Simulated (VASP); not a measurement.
Input of a VASP 6.6.1 run:

Contents of INCAR:

```
SYSTEM = CsMgBiO3
  ALGO = Normal
  EDIFF = 1E-6
  ENCUT = 520
  GGA = PE
  GGA_COMPAT = .False.
  ISIF = 2
  ISMEAR = -1
  LASPH = .True.
  LCHARG = .False.
  LREAL = .False.
  LWAVE = .False.
  NBANDS = 31
  NELM = 120
  PREC = Accurate
  SIGMA = 0.01
```

The input KPOINTS:

```
k-points
0
Gamma
  2 2 2
  0 0 0
```

The input POSCAR:

```
CsMgBiO3
1.0
    3.2173530000      1.8575400000      3.7815360000
   -3.2173530000      1.8575400000      3.7815360000
    0.0000000000     -3.7150790000      3.7815360000
Cs Mg Bi O
1 1 1 3
Direct
    0.9164597222      0.9220985190      0.9115570558
    0.3066824924      0.3035243062      0.2916846551
    0.5661355117      0.5634236551      0.5693758692
    0.4884620654      0.9873762349      0.5067285720
    0.4990011378      0.4896726619      0.9895466906
    0.9993604633      0.5008223794      0.4733276567
```

Potentials or basis: VASP PAW PBE potentials, release 64 (Cs_sv, Mg, Bi_d, O).

Run with:

```sh
$ cat potpaw_PBE.64/Cs_sv/POTCAR potpaw_PBE.64/Mg/POTCAR potpaw_PBE.64/Bi_d/POTCAR potpaw_PBE.64/O/POTCAR > POTCAR
$ mpirun -np 1 vasp_std > vasp.out
```

(1) Estimate the band gap on the k mesh.

(2) Estimate the pressure.

(3) Estimate the largest force.

## Answers

(1) 2.54 eV.

(2) 0.5 GPa.

(3) 1.480 eV/Å.

Caveat: the k points lie up to 0.63 Å⁻¹ apart; spin-orbit coupling is left out, which moves the levels of the heavy elements; forces of over 1 eV/Å act on the atoms, so gaps and moduli don't describe the material at rest.

Time and hardware: the PBE single point behind this (6 atoms in its input) took 39 s (wall time) on one MPI rank of Intel Xeon 8481C. The host was shared with other jobs, which can slow a run.
